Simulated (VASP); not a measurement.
CoO:

```
CELL_PARAMETERS angstrom
2.53530 0.00000 0.00000
0.00000 2.53530 0.00000
0.00000 0.00000 2.53530
ATOMIC_POSITIONS crystal
Co 0.00000 0.00000 0.00000
O 0.50000 0.50000 0.50000
```

Base run:

- Program: VASP 6.6.1
- Functional: r2SCAN
- Potentials or basis: VASP PAW PBE potentials, release 64 (Co_sv, O)
- Cutoff: 660 eV
- k mesh: 10 × 10 × 10
- Occupations: gaussian, width 0.02 eV
- Spin: no spin polarisation
- Hubbard terms: Co d U = 3.32 eV

Its results: pressure -3.4 GPa.

Q: The run is repeated on the same cell with these changes: potentials or basis from VASP PAW PBE potentials, release 64 (Co_sv, O) to VASP PAW PBE potentials, release 64 (Co, O); cutoff from 660 eV to 520 eV; further incar settings from ALGO = Normal; EDIFF = 1e-06; NBANDS = 18 to ALGO = Normal; EDIFF = 1e-06; NBANDS = 14; valence electrons from 23 to 15. What comes out?

A: Pressure -3.9 GPa.

Caveats: the PAW data sets were made with another functional, which shifts forces and pressure a little; an odd number of electrons without spin polarisation forces a metal; a magnetic or distorted state may lie lower; the run has no spin polarisation; U without spin polarisation on a metal has little footing.

Time and hardware: of two timed runs behind this (r2SCAN+U single point; inputs of 2 atoms), the shorter took 27 s of wall time and the longer 29 s, on one MPI rank of AMD EPYC 9R45 (Zen 5) or Intel Xeon 6975P-C (Granite Rapids). Launch command: `mpirun -np 1 vasp_std > vasp.out`. The hosts were shared with other jobs.
